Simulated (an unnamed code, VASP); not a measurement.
**Two plane-wave programs on Te2Mo**

```xyz
3
Lattice="3.5750 0.0000 0.0000 -1.7875 3.0960 0.0000 0.0000 0.0000 32.0000" Properties=species:S:1:pos:R:3 pbc="T T T"
Mo    0.0000    0.0000   16.0000
Te    0.0000    2.0640   17.8640
Te    0.0000    2.0640   14.1360
```

Alike in both runs: task single point; functional PBE; dispersion D3(BJ); k mesh 9 × 9 × 1; occupations gaussian, width 0.02 eV; no spin polarisation.

|  | VASP | unnamed code |
| --- | --- | --- |
| version | VASP 6.6.1 | unnamed code |
| potentials or method | VASP PAW PBE potentials, release 64 (Mo_sv, Te), cutoff 400 eV | scalar-relativistic, plane waves, PAW |
| valence electrons in the cell | 26 | 46 |

The unnamed code gave:

```
gap on the k mesh at the Fermi level (eV) : 1.09
least direct gap on the mesh (eV)         : 1.09
rms of the force components (eV/Å)        : 0.426
```

Problem. Which values does VASP return?

Solution. gap on the k mesh at the Fermi level (eV): 1.09; least direct gap on the mesh (eV): 1.09; rms of the force components (eV/Å): 0.421.

Atom by atom the forces differ by 0.005 eV/Å (rms over components). VASP's potentials hold 26 valence electrons a cell and the unnamed code's 46, so a difference there can come from the potentials and not from the codes.

Spin-orbit coupling is off throughout.

Time and hardware:

- unnamed code: 10 s of wall time on 1 thread of an Arm Neoverse V2, started by `dft run input.yaml --threads 1 --pin off --max-ram 3072MiB --backend cpu --events-out ev --progress --plain --runs-dir out`.

Each run was timed once on a shared host, so it is rough. A time includes anything else that the run computed. The unnamed code was a development build. These times show the scale of the cost.
